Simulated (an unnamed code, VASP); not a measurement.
**One calculation of TiH, two programs**

```
CELL_PARAMETERS angstrom
2.94749 0.00000 0.00000
0.00000 2.94749 0.00000
0.00000 0.00000 4.56814
ATOMIC_POSITIONS crystal
Ti 0.50000 0.96607 0.50000
Ti 0.00000 0.50000 0.00000
H 0.00000 0.00000 0.25000
H 0.00000 0.00000 0.75000
```

Alike in both runs: task single point; functional LDA; k mesh 8 × 8 × 5; occupations fermi-dirac, width 0.1 eV; no spin polarisation.

```csv
,VASP,unnamed code
version,VASP 6.6.1,unnamed code
potentials or method,"VASP PAW LDA potentials, release 64 (Ti_sv, H)","plane waves, PAW"
plane-wave cutoff (eV),520,420
valence electrons in the cell,26,26
```

VASP gave:

| Property | Result |
| --- | --- |
| rms of the force components (eV/Å) | 0.112 |

**Question.** Which values does the unnamed code return?

**Answer.** rms of the force components (eV/Å): 0.113.

LDA's correlation is that of Perdew and Zunger in VASP and of Perdew and Wang (1992) in the unnamed code. Atom by atom the forces differ by 0.001 eV/Å (rms over components).

How long it took:

|  | VASP | unnamed code |
| --- | --- | --- |
| wall time | not given | 3.2 s |
| run on | 1 core | 1 thread |
| processor | Intel Xeon 8259CL | Arm Neoverse V2 |
| launch command | `mpirun -np 1 vasp_std > vasp.out` | not recorded |

Each time is that of a single run on a host shared with other jobs, which can slow it. A time includes anything else that the run computed. The unnamed code was a development build.
